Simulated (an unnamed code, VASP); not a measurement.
Two plane-wave programs on Tl

INCAR

```
PREC = Accurate ; ENCUT = 600
EDIFF = 1E-6 ; ISMEAR = -1
SIGMA = 0.1 ; LREAL = False
LASPH = True ; NELM = 100
ALGO = Normal ; ISIF = 3
LWAVE = False ; LCHARG = False
GGA = B5 ; ALDAX = 1.0
AGGAX = 1.0 ; AGGAC = 1.0
ALDAC = 0.0 ; IBRION = 2
NSW = 80 ; EDIFFG = -0.01
```

Contents of KPOINTS:

```
regular mesh
0
Gamma
  11 11 3
```

POSCAR

```
Tl
1.0
    3.4099606388      0.0000000000      0.0000000000
   -1.7049803194      2.9531125391      0.0000000000
    0.0000000000      0.0000000000     11.1369314463
Tl
4
Direct
    0.0000000000      0.0000000000      0.0000000000
    0.0000000000      0.0000000000      0.5000000000
    0.3333333333      0.6666666667      0.2500000000
    0.6666666667      0.3333333333      0.7500000000
```

Input for the unnamed code:

```yaml
crystal:
  lattice:
    - [3.4099606388, 0.0, 0.0]
    - [-1.7049803194, 2.9531125391, 0.0]
    - [0.0, 0.0, 11.1369314463]
  atoms:
    - { symbol: Tl, position: [0.0, 0.0, 0.0] }
    - { symbol: Tl, position: [0.0, 0.0, 0.5] }
    - { symbol: Tl, position: [0.3333333333, 0.6666666667, 0.25] }
    - { symbol: Tl, position: [0.6666666667, 0.3333333333, 0.75] }
hamiltonian:
  xc: blyp
  pseudopotentials:
    kind: paw
    paw:
      Tl: "pseudopotentials/Tl.paw"
basis:
  ecutwfc: 420
  fft_grid_basis: typed
kpoints:
  mp_grid: { grid: [11, 11, 3], shift: [0, 0, 0] }
magnetization:
  spin_polarized: false
scf:
  occupations: { method: fermi_dirac, width: 0.1 }
relax:
  max_steps: 60
  f_tol: 0.01
  cell: {}
```

Alike in both runs: task relaxation of cell and atoms; functional BLYP; k mesh 11 × 11 × 3; occupations fermi-dirac, width 0.1 eV; no spin polarisation.

|  | VASP | unnamed code |
| --- | --- | --- |
| version | VASP 6.6.1 | unnamed code |
| potentials or method | VASP PAW PBE potentials, release 64 (Tl_d), cutoff 600 eV | plane waves (420 eV) with PAW, scalar-relativistic |
| valence electrons in the cell | 52 | 52 |

The unnamed code gave:

```
relaxed volume (Å³/atom)                                        : 35.37
relaxed length of the cell vector where the two differ most in proportion (Å) : 3.724
```

Question: Which values does VASP return?

Answer: Relaxed volume (Å³/atom): 35.49; relaxed length of the cell vector where the two differ most in proportion (Å): 3.733.

VASP's potentials were made for PBE, not for BLYP.

Spin-orbit coupling is off throughout. Noted on VASP's run: the volume moved by over 15 %.
